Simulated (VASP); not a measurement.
**ZnO: single point with revPBE**

ZnO:

```
CELL_PARAMETERS angstrom
3.24931 0.00000 0.00000
-1.62465 2.81398 0.00000
0.00000 0.00000 8.20571
ATOMIC_POSITIONS crystal
Zn 0.33333 0.66667 0.31720
Zn 0.66667 0.33333 0.00000
O 0.66667 0.33333 0.24044
O 0.33333 0.66667 0.55764
```

* Program: VASP 6.6.1
* Task: single point
* Functional: revPBE
* Potentials or basis: VASP PAW PBE potentials, release 64 (Zn, O)
* Cutoff: 520 eV
* k mesh: 5 × 5 × 3
* Occupations: gaussian, width 0.02 eV
* Spin: no spin polarisation

* Largest force: 1.795 eV/Å
* Band gap on the k mesh: zero (bands 18 and 19 overlap by 0.30 eV)

Forces in eV/Å, atoms in the order of the input:
```
Zn   0.000  0.000  1.795
Zn   0.000  0.000 -0.452
O    0.000  0.000 -0.799
O    0.000  0.000 -0.543
```

Levels at points of the mesh, in eV from the Fermi level:
```tsv
k point	band 15	band 16	band 17	band 18	band 19	band 20	band 21	band 22
(0.00, 0.00, 0.00)	-1.03	-1.03	-0.70	0.28	0.28	2.76	5.71	9.25
```

It took 15 s on 1 thread of Intel(R) Xeon(R) 6975P-C (Granite Rapids), on a shared host, peak memory 0.18 GiB.

Caveat: the k points lie up to 0.45 Å⁻¹ apart; the PAW data sets were made with another functional, which shifts forces and pressure a little.
